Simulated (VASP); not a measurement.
TiS2: single point with PBE

TiS2, a slab with vacuum:

```
CELL_PARAMETERS angstrom
3.41200 0.00000 0.00000
-1.70600 2.95488 0.00000
0.00000 0.00000 17.84750
ATOMIC_POSITIONS crystal
Ti 0.00000 0.00000 0.49944
S 0.66667 0.33333 0.42023
S 0.33333 0.66667 0.57977
```

```json
{"Program": "VASP 6.6.1", "Task": "single point", "Functional": "PBE", "Potentials or basis": "VASP PAW PBE potentials, release 64 (Ti_sv, S)", "Cutoff": "400 eV", "k mesh": "11 × 11 × 1", "Occupations": "gaussian, width 0.02 eV", "Spin": "no spin polarisation"}
```

* Largest force: 0.140 eV/Å
* Band gap on the k mesh: 0.04 eV (least direct gap 0.41 eV)

Forces on the atoms (eV/Å):
```
Ti   0.000  0.000  0.140
S    0.000  0.000 -0.033
S    0.000  0.000 -0.107
```

Levels at points of the mesh, in eV from the valence-band top:
```csv
k point,band 8,band 9,band 10,band 11,band 12,band 13,band 14,band 15,band 16,band 17
"(0.00, 0.00, 0.00)",-2.77,-2.77,-1.44,0.00,0.00,0.41,0.41,1.04,3.56,3.56
```

It took 96 s on 1 thread of Intel Xeon 8481C, on a shared host, peak memory 0.25 GiB.

Caveat: there is no dipole correction, which matters where the two faces differ.
